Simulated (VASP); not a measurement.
A run of VASP 6.6.1:

The input INCAR:

```
SYSTEM = HfSi3O8
ALGO     = Normal         ! electronic algorithm
EDIFF    = 1E-6           ! SCF threshold, eV
ENCUT    = 520            ! plane-wave cutoff, eV
GGA      = PS             ! functional
ISIF     = 2              ! what is computed and relaxed
ISMEAR   = -1             ! smearing method
LASPH    = .True.         ! aspherical terms in the spheres
LCHARG   = .False.        ! write CHGCAR
LREAL    = .False.        ! projectors in reciprocal space
LWAVE    = .False.        ! write WAVECAR
NBANDS   = 47             ! bands
NELM     = 100            ! most SCF steps
PREC     = Accurate       ! precision mode
SIGMA    = 0.02           ! smearing width, eV
```

File KPOINTS:

```
k-points
0
Gamma
  6 4 4
  0 0 0
```

File POSCAR:

```
HfSi3O8
1.0
    3.5081276692      0.0000000000      0.0000000000
    0.0000000000      5.7628236908      0.0000000000
    0.0000000000      0.0000000000      5.8217087699
Si O Hf
3 8 1
Direct
    0.5000000000      0.0000000000      0.5810904072
    0.0000000000      0.7535014159     -0.0621459778
    0.0000000000      0.2464985841     -0.0621459778
    0.5000000000      0.7920577634      0.3873529517
    0.0000000000      0.0000000000      0.0868791631
    0.0000000000      0.0000000000      0.6685059126
    0.5000000000      0.7653572053      0.8397245628
    0.5000000000      0.2079422366      0.3873529517
    0.0000000000      0.5000000000      0.1009704381
    0.0000000000      0.5000000000      0.6994405397
    0.5000000000      0.2346427947      0.8397245628
    0.5000000000      0.5000000000      0.5332504660
```

Potentials or basis: VASP PAW PBE potentials, release 64 (Si, O, Hf_pv).

The run is started by

```bash
$ cat potpaw_PBE.64/Si/POTCAR potpaw_PBE.64/O/POTCAR potpaw_PBE.64/Hf_pv/POTCAR > POTCAR
$ mpirun -np 1 vasp_std > vasp.out
```

Hardware: 1 thread of Intel(R) Xeon(R) Platinum 8259CL CPU @ 2.50GHz (Skylake/Cascade Lake), with other jobs on the host.

Q: Estimate the wall time of this run.

A: Wall time 3.8 min on 1 thread of Intel(R) Xeon(R) Platinum 8259CL CPU @ 2.50GHz (Skylake/Cascade Lake), with other jobs on the host, peak memory 0.33 GiB. Counts: scf iterations 15, k points 36.
